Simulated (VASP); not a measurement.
# Mg4C in VASP: a series of runs

Runs on Mg4C. Level: LDA. Tasks: single point.

All numbers are computed with VASP 6.6.1; they aren't measurements. Logs are shortened: lines on timing, memory, paths and dates and some standing lists are left out, and cuts for length are marked.

### 1 The cell of the first run

The cell holds a slab with vacuum, 5 atoms: a = 3.147 Å, b = 3.147 Å, c = 23.061 Å, α = 90.00°, β = 90.00°, γ = 120.00°.

### 2 Single point, LDA

The input, INCAR:

```
SYSTEM = Mg4C
  ALGO = Normal
  DIPOL = 0.5 0.5 0.385
  EDIFF = 1E-6
  ENCUT = 520
  GGA = CA
  IDIPOL = 3
  ISIF = 2
  ISMEAR = 0
  LASPH = .True.
  LCHARG = .False.
  LDIPOL = .True.
  LREAL = .False.
  LWAVE = .False.
  NBANDS = 14
  NELM = 60
  PREC = Accurate
  SIGMA = 0.1
```

The input, KPOINTS:

```
k-points
0
Gamma
  9 9 1
  0 0 0
```

The input, POSCAR:

```
Mg4C
1.0
    3.1466128692      0.0000000000      0.0000000000
   -1.5733064346      2.7250466806      0.0000000000
    0.0000000000      0.0000000000     23.0605951812
Mg C
4 1
Direct
    0.6666666667      0.3333333333      0.1734560608
    0.3333333333      0.6666666667      0.2827092830
    0.6666666667      0.3333333333      0.3902185408
    0.3333333333      0.6666666667      0.5013138252
    0.3333333333      1.0000000000      0.5771170292
```

Potentials or basis: VASP PAW LDA potentials, release 64 (Mg, C).

On the command line:

```sh
$ cat potpaw_LDA.64/Mg/POTCAR potpaw_LDA.64/C/POTCAR > POTCAR
$ mpirun -np 1 vasp_std > vasp.out
```

OUTCAR:

```text
SYSTEM = Mg4C
   EDIFF = 1E-6
   ENCUT = 520
   GGA = CA
   ISIF = 2
   ISMEAR = 0
   LASPH = .True.
   LREAL = .False.
   NELM = 60
   PREC = Accurate

 ion  position               nearest neighbor table
   1  0.667  0.333  0.173-   2 3.11   2 3.11   2 3.11
   2  0.333  0.667  0.283-   3 3.07   3 3.07   3 3.07   1 3.11   1 3.11   1 3.11
   3  0.667  0.333  0.390-   2 3.07   2 3.07   2 3.07   4 3.14   4 3.14   4 3.14
   4  0.333  0.667  0.501-   5 2.04   5 2.73   3 3.14   3 3.14   3 3.14
   5  0.333  0.000  0.577-   4 2.04   4 2.73

  LATTYP: Found a hexagonal cell.
 ALAT       =     3.1466128692
 C/A-ratio  =     7.3287042734

  Lattice vectors:

 A1 = (   3.1466128692,   0.0000000000,   0.0000000000)
 A2 = (  -1.5733064346,   2.7250466806,   0.0000000000)
 A3 = (   0.0000000000,   0.0000000000,  23.0605951812)

Analysis of symmetry for initial positions (statically):
=====================================================================
 Subroutine PRICEL returns:
 Original cell was already a primitive cell.

 Routine SETGRP: Setting up the symmetry group for a
 hexagonal supercell.

 Subroutine GETGRP returns: Found  1 space group operations
 (whereof  1 operations were pure point group operations)
 out of a pool of 24 trial point group operations.

The static configuration has the point symmetry C_1 .

Analysis of symmetry for dynamics (positions and initial velocities):
=====================================================================
 Subroutine PRICEL returns:
 Original cell was already a primitive cell.

 Routine SETGRP: Setting up the symmetry group for a
 hexagonal supercell.

 Subroutine GETGRP returns: Found  1 space group operations
 (whereof  1 operations were pure point group operations)
 out of a pool of 24 trial point group operations.

The dynamic configuration has the point symmetry C_1 .

 Subroutine INISYM returns: Found  1 space group operations
 (whereof  1 operations are pure point group operations),
 and found     1 'primitive' translations

----------------------------------------------------------------------------------------

                                     Primitive cell

  volume of cell :     197.7369

  direct lattice vectors                    reciprocal lattice vectors
     3.146612869  0.000000000  0.000000000     0.317802044  0.183483095  0.000000000
    -1.573306435  2.725046681  0.000000000     0.000000000  0.366966191  0.000000000
     0.000000000  0.000000000 23.060595181     0.000000000  0.000000000  0.043364015

  length of vectors
     3.146612869  3.146612869 23.060595181     0.366966191  0.366966191  0.043364015

  position of ions in fractional coordinates (direct lattice)
     0.666666667  0.333333333  0.173456061
     0.333333333  0.666666667  0.282709283
     0.666666667  0.333333333  0.390218541
     0.333333333  0.666666667  0.501313825
     0.333333333  0.000000000  0.577117029

  ion indices of the primitive-cell ions
   primitive index   ion index
                 1           1
                 2           2
                 3           3
                 4           4
                 5           5

----------------------------------------------------------------------------------------

 KPOINTS: k-points

Automatic generation of k-mesh.
 Grid dimensions read from file:
 generate k-points for:    9    9    1

 Generating k-lattice:

  Cartesian coordinates                     Fractional coordinates (reciprocal lattice)
     0.035311338  0.020387011  0.000000000     0.111111111 -0.000000000  0.000000000
     0.000000000  0.040774021  0.000000000     0.000000000  0.111111111  0.000000000
     0.000000000  0.000000000  0.043364015     0.000000000  0.000000000  1.000000000

  Length of vectors
     0.040774021  0.040774021  0.043364015

  Shift w.r.t. Gamma in fractional coordinates (k-lattice)
     0.000000000  0.000000000  0.000000000

 Subroutine IBZKPT returns following result:
 ===========================================

 Found     41 irreducible k-points:

 Following reciprocal coordinates:
            Coordinates               Weight
  0.000000  0.000000  0.000000      1.000000
  0.111111  0.000000  0.000000      2.000000
  0.000000  0.111111  0.000000      2.000000
 -0.111111  0.111111  0.000000      2.000000
  0.222222  0.000000  0.000000      2.000000
  0.000000  0.222222  0.000000      2.000000
[... 16 lines left out ...]
  0.333333  0.111111  0.000000      2.000000
 -0.111111  0.444444  0.000000      2.000000
 [... further k-points ...]
   k-points           NKPTS =     41   k-points in BZ     NKDIM =     41   number of bands    NBANDS=     14
   number of dos      NEDOS =    301   number of ions     NIONS =      5
   total plane-waves  NPLWV = 103680
   dimension x,y,z NGX =    24 NGY =   24 NGZ =  180
   dimension x,y,z NGXF=    48 NGYF=   48 NGZF=  360
   ions per type =               4   1
   NGX,Y,Z   is equivalent  to a cutoff of  12.68, 12.68, 12.98 a.u.
   NGXF,Y,Z  is equivalent  to a cutoff of  25.36, 25.36, 25.95 a.u.
 SYSTEM =  Mg4C
   PREC   = accura    normal or accurate (medium, high low for compatibility)
   ISTART =      0    job   : 0-new  1-cont  2-samecut
   ICHARG =      2    charge: 1-file 2-atom 10-const
   ISPIN  =      1    spin polarized calculation?
   LNONCOLLINEAR =      F non collinear calculations
   LSORBIT =      F    spin-orbit coupling
   LASPH  =      T    aspherical Exc in radial PAW
   ENCUT  =  520.0 eV  38.22 Ry    6.18 a.u.   5.85  5.85 42.88*2*pi/ulx,y,z
   NELM   =     60;   NELMIN=  2; NELMDL= -5     # of ELM steps
   EDIFF  = 0.1E-05   stopping-criterion for ELM
   LREAL  =      F    real-space projection
   EDIFFG = 0.1E-04   stopping-criterion for IOM
   NSW    =      0    number of steps for IOM
   IBRION =     -1    ionic relax: 0-MD 1-quasi-New 2-CG
   NFREE  =      0    steps in history (QN), initial steepest desc. (CG)
   ISIF   =      2    stress and relaxation
   ISYM   =      2    0-nonsym 1-usesym 2-fastsym
   POTIM  = 0.5000    time-step for ionic-motion
   TEBEG  =    0.0;   TEEND  =   0.0 temperature during run
   PSTRESS=    0.0 pullay stress
   NELECT =      12.0000    total number of electrons
   NUPDOWN=      -1.0000    fix difference up-down
   EMIN   =  10.00;   EMAX   =-10.00  energy-range for DOS
   EFERMI =   0.00;   METHOD = LEGACY
   ISMEAR =     0;   SIGMA  =   0.10  broadening in eV -4-tet -1-fermi 0-gaus
   EFERMI_NEDOS =   21; number of points for ismear=-14 and -15
   IALGO  =     38    algorithm
   IMIX   =      4    mixing-type and parameters
     AMIX     =   0.40;   BMIX     =  1.00
     AMIX_MAG =   1.60;   BMIX_MAG =  1.00
  volume/ion in A,a.u.               =      39.55       266.88
  Fermi-wavevector in a.u.,A,eV,Ry     =   0.643338  1.215733  5.631234  0.413884
  Thomas-Fermi vector in A             =   1.710305
   LORBIT       =      0    0 simple, 1 ext, 2 COOP (PROOUT), +10 PAW based schemes
   GGA     = CA    functional components
   LHFCALC =     F    Hartree Fock is set to
   AEXX    =    0.0000 exact exchange contribution
   IVDW    =     0    specifies the selected vdW correction
   LEPSILON=     F    determine dielectric tensor
   LRPA    =     F    only Hartree local field effects (RPA)
 non-spin polarized calculation
 Gauss-broadening in eV      SIGMA  =   0.10
  energy-cutoff  :      520.00
  volume of cell :      197.74
 maximum number of plane-waves:      5354
   NGX = 11   NGY = 11   NGZ = 85

 number of electron      12.0000000 magnetization

 dipolmoment           0.000000      0.000000      0.160673 electrons x Angstroem

 Free energy of the ion-electron system (eV)
  ---------------------------------------------------
  ext. energy  EPLUGINS =         0.00000000
  ---------------------------------------------------
  free energy    TOTEN  =       -10.88053997 eV

  energy without entropy =      -10.85727261  energy(sigma->0) =      -10.86890629

 E-fermi :  -1.6694     XC(G=0):  -5.2035

 val. band max:       -1.6730613124   @ k =   0.4444   0.3333   0.0000
 cond. band min:      -1.6685929075   @ k =   0.2222   0.3333   0.0000
 fundamental gap:      0.0044684049
 Fermi energy:        -1.6694328488

 k-point     1 :       0.0000    0.0000    0.0000
  band No.  band energies     occupation
      1     -11.3491      2.00000
      2      -8.4137      2.00000
      3      -7.3747      2.00000
      4      -5.8436      2.00000
      5      -3.9611      2.00000
      6      -2.5060      2.00000
      7      -0.4928      0.00000
      8       0.4420      0.00000
      9       0.6595      0.00000
     10       1.4604      0.00000
     11       2.8477      0.00000
     12       4.3590      0.00000
     13       5.3432      0.00000
     14       6.2616      0.00000

 k-point     2 :       0.1111    0.0000    0.0000
  band No.  band energies     occupation
      1     -11.1947      2.00000
      2      -8.1655      2.00000
      3      -7.1318      2.00000
      4      -5.6096      2.00000
      5      -3.7424      2.00000
      6      -2.3235      2.00000
      7      -0.3995      0.00000
      8       0.1513      0.00000
      9       0.3610      0.00000
     10       1.6981      0.00000
     11       3.0826      0.00000
     12       4.5846      0.00000
     13       5.5789      0.00000
     14       6.3411      0.00000
[... 343 lines left out ...]
      1      -9.7972      2.00000
      2      -5.2489      2.00000
      3      -4.3402      2.00000
      4      -3.3916      2.00000
      5      -2.6338      2.00000
      6      -1.6378      0.65491
      7      -0.9732      0.00000
      8      -0.7814      0.00000
      9      -0.1656      0.00000
     10       0.1341      0.00000
     11       1.4751      0.00000
     12       2.1945      0.00000
     13       3.0385      0.00000
     14       3.9294      0.00000

 k-point    24 :      -0.1111    0.4444    0.0000
  band No.  band energies     occupation
      1      -9.7750      2.00000
      2      -5.2485      2.00000
      3      -4.3368      2.00000
      4      -3.4469      2.00000
      5      -2.7474      2.00000
      6      -1.7227      1.54850
      7      -0.9053      0.00000
      8      -0.6354      0.00000
      9      -0.1416      0.00000
     10       0.1139      0.00000
     11       1.5736      0.00000
     12       2.1439      0.00000
     13       3.1066      0.00000
     14       3.8037      0.00000

 [... further k-points ...]

------------------------ aborting loop because EDIFF is reached ----------------------------------------

 vacuum level on the upper side and lower side of the slab       (xc-potential included)         1.641        -1.758

  FORCE on cell =-STRESS in cart. coord.  units (eV):
  Direction    XX          YY          ZZ          XY          YZ          ZX
  --------------------------------------------------------------------------------------
  -------------------------------------------------------------------------------------
  Total       -3.1873733     -2.7262158      0.4742579     -0.5342806      2.1292594     -0.9774087
  in kB      -25.8259165    -22.0893557      3.8427081     -4.3290461     17.2524739     -7.9195224
  external PRESSURE =     -14.6908547 kB  Pullay stress =       0.0000000 kB

 VOLUME and BASIS-vectors are now :
 -----------------------------------------------------------------------------
  energy-cutoff  :      520.00
  volume of cell :      197.74
      direct lattice vectors                 reciprocal lattice vectors
     3.146612869  0.000000000  0.000000000     0.317802044  0.183483095  0.000000000
    -1.573306435  2.725046681  0.000000000     0.000000000  0.366966191  0.000000000
     0.000000000  0.000000000 23.060595181     0.000000000  0.000000000  0.043364015

 POSITION                                       TOTAL-FORCE (eV/Angst)
 -----------------------------------------------------------------------------------
      1.57331      0.90835      4.00000        -0.005909     -0.007371     -0.064372
     -0.00000      1.81670      6.51944         0.009580     -0.007672     -0.010507
      1.57331      0.90835      8.99867        -0.024804     -0.032087      0.032790
     -0.00000      1.81670     11.56060         0.614522     -1.068939      0.034943
      1.04887      0.00000     13.30866        -0.593389      1.116069      0.007146
 -----------------------------------------------------------------------------------
    total drift:                                0.000100      0.000246     -0.000390

  FREE ENERGIE OF THE ION-ELECTRON SYSTEM (eV)
  ---------------------------------------------------
  free  energy   TOTEN  =       -10.8805399700 eV

  energy  without entropy=      -10.8572726149  energy(sigma->0) =      -10.86890629

 vacuum level on the upper side and lower side of the slab         5.681         2.181
```

It took 5.1 min on 1 thread of AMD EPYC 7R13, shared host; peak memory 0.3 GiB.

What came out:

- Free energy: -10.8805 eV
- Largest force: 1.264 eV/Å
- Band gap on the k mesh: zero (bands 6 and 7 overlap by 0.04 eV)

Forces on the atoms (eV/Å):
```
Mg  -0.006 -0.007 -0.064
Mg   0.010 -0.008 -0.011
Mg  -0.025 -0.032  0.033
Mg   0.615 -1.069  0.035
C   -0.593  1.116  0.007
```

### 3 Single point, LDA

The input, INCAR:

```
SYSTEM = Mg4C
ALGO = Normal ; DIPOL = 0.5 0.5 0.387
EDIFF = 1E-6 ; ENCUT = 520
GGA = CA ; IDIPOL = 3
ISIF = 2 ; ISMEAR = 0
LASPH = .True. ; LCHARG = .False.
LDIPOL = .True. ; LREAL = .False.
LWAVE = .False. ; NBANDS = 14
NELM = 80 ; PREC = Accurate
SIGMA = 0.1
```

KPOINTS is that of step 2.

Changes to POSCAR since step 2:

```diff
@@ -12,2 +12,2 @@
     0.3333333333      0.6666666667      0.5013138252
-    0.3333333333      1.0000000000      0.5771170292
+    0.3333333333      0.8333333333      0.5894258673
```

Potentials or basis: VASP PAW LDA potentials, release 64 (Mg, C).

On the command line:

```sh
$ cat potpaw_LDA.64/Mg/POTCAR potpaw_LDA.64/C/POTCAR > POTCAR
$ mpirun -np 1 vasp_std > vasp.out
```

Run time: 5 min. Hardware: 1 thread of AMD EPYC 7R13, shared host; peak memory 0.3 GiB.

Results (log left out):

* Free energy: -10.4160 eV
* Largest force: 0.548 eV/Å
* Band gap on the k mesh: zero (bands 6 and 7 overlap by 0.07 eV)

Forces in eV/Å, atoms in the order of the input:
```
Mg   0.001 -0.001 -0.038
Mg   0.009 -0.009  0.002
Mg  -0.003 -0.017  0.035
Mg   0.259 -0.452 -0.001
C   -0.266  0.479  0.002
```

Levels at points of the mesh, in eV from the Fermi level:
```tsv
k point	band 4	band 5	band 6	band 7	band 8	band 9
(0.00, 0.00, 0.00)	-4.33	-2.45	-1.04	0.84	2.26	2.30
```

### 4 Single point, LDA

The input, INCAR:

```
ALGO = Normal
DIPOL = 0.5 0.5 0.382
EDIFF = 1E-6
ENCUT = 520
GGA = CA
IDIPOL = 3
ISIF = 2
ISMEAR = 0
LASPH = True
LCHARG = False
LDIPOL = True
LREAL = False
LWAVE = False
NBANDS = 14
NELM = 60
PREC = Accurate
SIGMA = 0.1
```

The input, KPOINTS:

```
k-points
0
Gamma
  9 9 1
```

Changes to POSCAR since step 3:

```diff
@@ -12,2 +12,2 @@
     0.3333333333      0.6666666667      0.5013138252
-    0.3333333333      0.8333333333      0.5894258673
+    0.8333333333      1.0000000000      0.5637796618
```

On the command line:

```sh
$ cat potpaw_LDA.64/Mg/POTCAR potpaw_LDA.64/C/POTCAR > POTCAR
$ mpirun -np 1 vasp_std > vasp.out
```

Wall time 4.8 min (1 thread of AMD EPYC 7R13, shared host); peak memory 0.31 GiB.

It converged, with:

```yaml
Free_energy: -11.3636 eV
Largest_force: 1.599 eV/Å
Band_gap_on_the_k_mesh: zero (bands 6 and 7 overlap by 0.15 eV)
```

Forces on the atoms (eV/Å):
```
Mg   0.008 -0.003 -0.048
Mg  -0.010 -0.003 -0.017
Mg   0.029 -0.013 -0.022
Mg  -1.282 -0.953  0.069
C    1.256  0.973  0.018
```

Levels at points of the mesh, in eV from the Fermi level:
```tsv
k point	band 4	band 5	band 6	band 7	band 8	band 9
(0.00, 0.00, 0.00)	-4.06	-2.18	-0.67	1.44	1.77	2.13
```

### 5 The runs side by side

| cell | gap on the mesh (eV) | largest force (eV/Å) |
| --- | --- | --- |
| as given, atomic positions A | none | 1.26 |
| as given, atomic positions B | none | 0.55 |
| as given, atomic positions C | none | 1.60 |

Alike in all rows: task single point; level LDA; potentials or basis VASP PAW LDA potentials, release 64 (Mg, C); no spin polarisation; k mesh 9 × 9 × 1; cutoff (eV) 520; smearing gaussian 0.1 eV.

Total energies depend on the potentials used, so only differences within one code and one set of settings carry meaning.

The gap in the log of VASP goes by the Fermi energy; the results here count the filled bands.